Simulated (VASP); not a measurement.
# Al2Cu (P4/mmm) in VASP: electric field gradients with r2SCAN

Aim: the electric field gradients of Al2Cu with r2SCAN.

Program: VASP 6.6.1. These are calculated values, not measurements. Logs are shortened: lines on timing, memory, paths and dates and some standing lists are left out, and cuts for length are marked.

**1. The cell of the first run**

Symmetry: P4/mmm, No. 123, tetragonal system. Conventional cell: a = 4.105 Å, b = 4.105 Å, c = 2.891 Å, α = 90.00°, β = 90.00°, γ = 90.00°. Within 3.3 Å of Al (site symmetry mmm) lie 4 Cu at 2.51 Å and 6 Al at 2.89 to 2.90 Å. Cu (site symmetry 4/mmm) has 8 Al at 2.51 Å and 2 Cu at 2.89 Å within 3.3 Å.

**2. Electric field gradients, r2SCAN**

Input file POSCAR:

```
Al2Cu
1.0
    4.1051820000      0.0000000000      0.0000000000
    0.0000000000      4.1051820000      0.0000000000
    0.0000000000      0.0000000000      2.8913130000
Al Cu
2 1
Direct
    0.5000000000      0.0000000000      0.5000000000
    0.0000000000      0.5000000000      0.5000000000
    0.0000000000      0.0000000000      0.0000000000
```

Input file INCAR.step1:

```
  ALGO = Normal
  EDIFF = 1E-5
  ENCUT = 580
  GGA = PE
  GGA_COMPAT = F
  ISMEAR = -1
  LASPH = T
  LCHARG = F
  LREAL = F
  LWAVE = T
  NBANDS = 16
  NELM = 120
  PREC = Accurate
  SIGMA = 0.03
```

Input file INCAR.step2:

```
  ALGO = Normal
  EDIFF = 1E-8
  ENCUT = 580
  GGA_COMPAT = F
  ISIF = 2
  ISMEAR = -1
  ISTART = 1
  LASPH = T
  LCHARG = F
  LEFG = T
  LMIXTAU = T
  LREAL = F
  LWAVE = F
  METAGGA = R2SCAN
  NBANDS = 16
  NELM = 120
  PREC = Accurate
  SIGMA = 0.03
```

Input file KPOINTS:

```
k-points
0
Gamma
  9 9 13
```

Potentials or basis: VASP PAW PBE potentials, release 64 (Al, Cu).

Launch:

```console
$ cat potpaw_PBE.64/Al/POTCAR potpaw_PBE.64/Cu/POTCAR > POTCAR
$ cp INCAR.step1 INCAR
$ mpirun -np 1 vasp_std > vasp.out
$ cp INCAR.step2 INCAR
$ mpirun -np 1 vasp_std > vasp.out
```

OUTCAR:

```text
EDIFF = 1E-8
   ENCUT = 580
   ISIF = 2
   ISMEAR = -1
   ISTART = 1
   LASPH = T
   LREAL = F
   METAGGA = R2SCAN
   NELM = 120
   PREC = Accurate

 ion  position               nearest neighbor table
   1  0.500  0.000  0.500-   3 2.51   3 2.51   3 2.51   3 2.51   2 2.90   2 2.90   2 2.90   2 2.90

   2  0.000  0.500  0.500-   3 2.51   3 2.51   3 2.51   3 2.51   1 2.90   1 2.90   1 2.90   1 2.90

   3  0.000  0.000  0.000-   1 2.51   2 2.51   1 2.51   2 2.51   2 2.51   2 2.51   1 2.51   1 2.51

  LATTYP: Found a simple tetragonal cell.
 ALAT       =     4.1051820000
 C/A-ratio  =     0.7043081159

  Lattice vectors:

 A1 = (   4.1051820000,   0.0000000000,   0.0000000000)
 A2 = (   0.0000000000,   4.1051820000,   0.0000000000)
 A3 = (   0.0000000000,   0.0000000000,   2.8913130000)

Analysis of symmetry for initial positions (statically):
=====================================================================
 Subroutine PRICEL returns:
 Original cell was already a primitive cell.

 Routine SETGRP: Setting up the symmetry group for a
 simple tetragonal supercell.

 Subroutine GETGRP returns: Found 16 space group operations
 (whereof 16 operations were pure point group operations)
 out of a pool of 16 trial point group operations.

The static configuration has the point symmetry D_4h.

Analysis of symmetry for dynamics (positions and initial velocities):
=====================================================================
 Subroutine PRICEL returns:
 Original cell was already a primitive cell.

 Routine SETGRP: Setting up the symmetry group for a
 simple tetragonal supercell.

 Subroutine GETGRP returns: Found 16 space group operations
 (whereof 16 operations were pure point group operations)
 out of a pool of 16 trial point group operations.

The dynamic configuration has the point symmetry D_4h.

 Subroutine INISYM returns: Found 16 space group operations
 (whereof 16 operations are pure point group operations),
 and found     1 'primitive' translations

----------------------------------------------------------------------------------------

                                     Primitive cell

  volume of cell :      48.7259

  direct lattice vectors                    reciprocal lattice vectors
     4.105182000  0.000000000  0.000000000     0.243594559  0.000000000  0.000000000
     0.000000000  4.105182000  0.000000000     0.000000000  0.243594559  0.000000000
     0.000000000  0.000000000  2.891313000     0.000000000  0.000000000  0.345863627

  length of vectors
     4.105182000  4.105182000  2.891313000     0.243594559  0.243594559  0.345863627

  position of ions in fractional coordinates (direct lattice)
     0.500000000  0.000000000  0.500000000
     0.000000000  0.500000000  0.500000000
     0.000000000  0.000000000  0.000000000

  ion indices of the primitive-cell ions
   primitive index   ion index
                 1           1
                 2           2
                 3           3

----------------------------------------------------------------------------------------

 KPOINTS: k-points

Automatic generation of k-mesh.
 Grid dimensions read from file:
 generate k-points for:    9    9   13

 Generating k-lattice:

  Cartesian coordinates                     Fractional coordinates (reciprocal lattice)
     0.027066062  0.000000000  0.000000000     0.111111111  0.000000000  0.000000000
     0.000000000  0.027066062  0.000000000     0.000000000  0.111111111  0.000000000
     0.000000000  0.000000000  0.026604894     0.000000000  0.000000000  0.076923077

  Length of vectors
     0.027066062  0.027066062  0.026604894

  Shift w.r.t. Gamma in fractional coordinates (k-lattice)
     0.000000000  0.000000000  0.000000000

 Subroutine IBZKPT returns following result:
 ===========================================

 Found    105 irreducible k-points:

 Following reciprocal coordinates:
            Coordinates               Weight
  0.000000  0.000000  0.000000      1.000000
  0.111111  0.000000  0.000000      4.000000
  0.222222  0.000000  0.000000      4.000000
  0.333333  0.000000  0.000000      4.000000
  0.444444  0.000000  0.000000      4.000000
  0.111111  0.111111  0.000000      4.000000
[... 16 lines left out ...]
  0.333333  0.111111  0.076923     16.000000
  0.444444  0.111111  0.076923     16.000000
 [... further k-points ...]
   k-points           NKPTS =    105   k-points in BZ     NKDIM =    105   number of bands    NBANDS=     16
   number of dos      NEDOS =    301   number of ions     NIONS =      3
   total plane-waves  NPLWV =  24576
   dimension x,y,z NGX =    32 NGY =   32 NGZ =   24
   dimension x,y,z NGXF=    64 NGYF=   64 NGZF=   48
   ions per type =               2   1
   NGX,Y,Z   is equivalent  to a cutoff of  12.96, 12.96, 13.80 a.u.
   NGXF,Y,Z  is equivalent  to a cutoff of  25.92, 25.92, 27.60 a.u.
 SYSTEM =  unknown system
   PREC   = accura    normal or accurate (medium, high low for compatibility)
   ISTART =      1    job   : 0-new  1-cont  2-samecut
   ICHARG =      0    charge: 1-file 2-atom 10-const
   ISPIN  =      1    spin polarized calculation?
   LNONCOLLINEAR =      F non collinear calculations
   LSORBIT =      F    spin-orbit coupling
   LASPH  =      T    aspherical Exc in radial PAW
   ENCUT  =  580.0 eV  42.63 Ry    6.53 a.u.   8.06  8.06  5.68*2*pi/ulx,y,z
   NELM   =    120;   NELMIN=  2; NELMDL=  0     # of ELM steps
   EDIFF  = 0.1E-07   stopping-criterion for ELM
   LREAL  =      F    real-space projection
   EDIFFG = 0.1E-06   stopping-criterion for IOM
   NSW    =      0    number of steps for IOM
   IBRION =     -1    ionic relax: 0-MD 1-quasi-New 2-CG
   NFREE  =      0    steps in history (QN), initial steepest desc. (CG)
   ISIF   =      2    stress and relaxation
   ISYM   =      2    0-nonsym 1-usesym 2-fastsym
   POTIM  = 0.5000    time-step for ionic-motion
   TEBEG  =    0.0;   TEEND  =   0.0 temperature during run
   PSTRESS=    0.0 pullay stress
   NELECT =      17.0000    total number of electrons
   NUPDOWN=      -1.0000    fix difference up-down
   EMIN   =  10.00;   EMAX   =-10.00  energy-range for DOS
   EFERMI =   0.00;   METHOD = LEGACY
   ISMEAR =    -1;   SIGMA  =   0.03  broadening in eV -4-tet -1-fermi 0-gaus
   EFERMI_NEDOS =   21; number of points for ismear=-14 and -15
   IALGO  =     38    algorithm
   IMIX   =      4    mixing-type and parameters
     AMIX     =   0.40;   BMIX     =  1.00
     AMIX_MAG =   1.60;   BMIX_MAG =  1.00
  volume/ion in A,a.u.               =      16.24       109.61
  Fermi-wavevector in a.u.,A,eV,Ry     =   1.152492  2.177894 18.071765  1.328237
  Thomas-Fermi vector in A             =   2.289142
   LORBIT       =      0    0 simple, 1 ext, 2 COOP (PROOUT), +10 PAW based schemes
   METAGGA = R2SCAN    functional components
   LHFCALC =     F    Hartree Fock is set to
   AEXX    =    0.0000 exact exchange contribution
   IVDW    =     0    specifies the selected vdW correction
   LEPSILON=     F    determine dielectric tensor
   LRPA    =     F    only Hartree local field effects (RPA)
 non-spin polarized calculation
  energy-cutoff  :      580.00
  volume of cell :       48.73
 maximum number of plane-waves:      1571
   NGX = 17   NGY = 17   NGZ = 11

 number of electron      16.9999979 magnetization

 Free energy of the ion-electron system (eV)
  ---------------------------------------------------
  ext. energy  EPLUGINS =         0.00000000
  ---------------------------------------------------
  free energy    TOTEN  =       -24.41122140 eV

  energy without entropy =      -24.40894222  energy(sigma->0) =      -24.41008181

 E-fermi :   7.0525     XC(G=0): -11.1166

 val. band max:        7.0501207991   @ k =   0.4444   0.3333   0.4615
 cond. band min:       7.0763551795   @ k =   0.4444   0.0000   0.3077
 fundamental gap:      0.0262343803
 Fermi energy:         7.0524929645

 k-point     1 :       0.0000    0.0000    0.0000
  band No.  band energies     occupation
      1      -4.0053      2.00000
      2       1.5061      2.00000
      3       2.0160      2.00000
      4       2.6706      2.00000
      5       2.9053      2.00000
      6       2.9053      2.00000
[... 433 lines left out ...]
      3       1.9568      2.00000
      4       2.4209      2.00000
      5       2.6407      2.00000
      6       2.8166      2.00000
[... 8 lines left out ...]
     15      18.1084      0.00000
     16      19.9260      0.00000

 [... further k-points ...]

------------------------ aborting loop because EDIFF is reached ----------------------------------------

  FORCE on cell =-STRESS in cart. coord.  units (eV):
  Direction    XX          YY          ZZ          XY          YZ          ZX
  --------------------------------------------------------------------------------------
  -------------------------------------------------------------------------------------
  Total       -0.5507357     -0.5507357     -0.9699627      0.0000000     -0.0000000      0.0000000
  in kB      -18.1089765    -18.1089765    -31.8937556      0.0000000     -0.0000000      0.0000000
  external PRESSURE =     -22.7039029 kB  Pullay stress =       0.0000000 kB

 VOLUME and BASIS-vectors are now :
 -----------------------------------------------------------------------------
  energy-cutoff  :      580.00
  volume of cell :       48.73
      direct lattice vectors                 reciprocal lattice vectors
     4.105182000  0.000000000  0.000000000     0.243594559  0.000000000  0.000000000
     0.000000000  4.105182000  0.000000000     0.000000000  0.243594559  0.000000000
     0.000000000  0.000000000  2.891313000     0.000000000  0.000000000  0.345863627

 POSITION                                       TOTAL-FORCE (eV/Angst)
 -----------------------------------------------------------------------------------
      2.05259      0.00000      1.44566         0.000000      0.000000      0.000000
      0.00000      2.05259      1.44566         0.000000      0.000000      0.000000
      0.00000      0.00000      0.00000         0.000000      0.000000      0.000000
 -----------------------------------------------------------------------------------
    total drift:                               -0.000000     -0.000000      0.000000

  FREE ENERGIE OF THE ION-ELECTRON SYSTEM (eV)
  ---------------------------------------------------
  free  energy   TOTEN  =       -24.4112214018 eV

  energy  without entropy=      -24.4089422160  energy(sigma->0) =      -24.41008181

 Electric field gradients (V/A^2)
---------------------------------------------------------------------
 ion       V_xx      V_yy      V_zz      V_xy      V_xz      V_yz
---------------------------------------------------------------------
   1     -22.550    24.302    -1.752    -0.000     0.000    -0.000
   2      24.302   -22.550    -1.752    -0.000     0.000    -0.000
   3      -9.356    -9.356    18.712    -0.000    -0.000    -0.000
---------------------------------------------------------------------

 Electric field gradients after diagonalization (V/A^2)
 (convention: |V_zz| > |V_xx| > |V_yy|)
----------------------------------------------------------------------
 ion       V_xx      V_yy      V_zz     asymmetry (V_yy - V_xx)/ V_zz
----------------------------------------------------------------------
   1     -22.550    -1.752    24.302       0.856
   2     -22.550    -1.752    24.302       0.856
   3      -9.356    -9.356    18.712       0.000
----------------------------------------------------------------------

           NMR quadrupolar parameters

 Cq : quadrupolar parameter    Cq=e*Q*V_zz/h
 eta: asymmetry parameters     (V_yy - V_xx)/ V_zz
 Q  : nuclear electric quadrupole moment in mb (millibarn)
----------------------------------------------------------------------
 ion       Cq(MHz)       eta       Q (mb)
----------------------------------------------------------------------
   1       0.059       0.856       1.000
   2       0.059       0.856       1.000
   3       0.045       0.000       1.000
----------------------------------------------------------------------
```

It took 3.6 min on 1 thread of Intel Xeon 8481C, shared host; peak memory 0.24 GiB.

What came out:

* Free energy: -24.4112 eV
* Pressure: -2.3 GPa
* Band gap on the k mesh: zero (an odd number of electrons rules out a gap without spin polarisation)
* Largest electric field gradient by atom: Al +24.3; Cu +18.7 V/Å²

Electric field gradients, principal values (V/Å²):
| atom | least | middle | greatest (by size) |
| --- | --- | --- | --- |
| 1 Al | -1.752 | -22.550 | 24.302 |
| 2 Al | -1.752 | -22.550 | 24.302 |
| 3 Cu | -9.356 | -9.356 | 18.712 |

Caveat: without QUAD_EFG the Cq values of the log hold for a quadrupole moment of 1 mb, not for the nuclei; the PAW data sets were made with another functional, which shifts forces and pressure a little.

The gap in the log of VASP goes by the Fermi energy; the results here count the filled bands.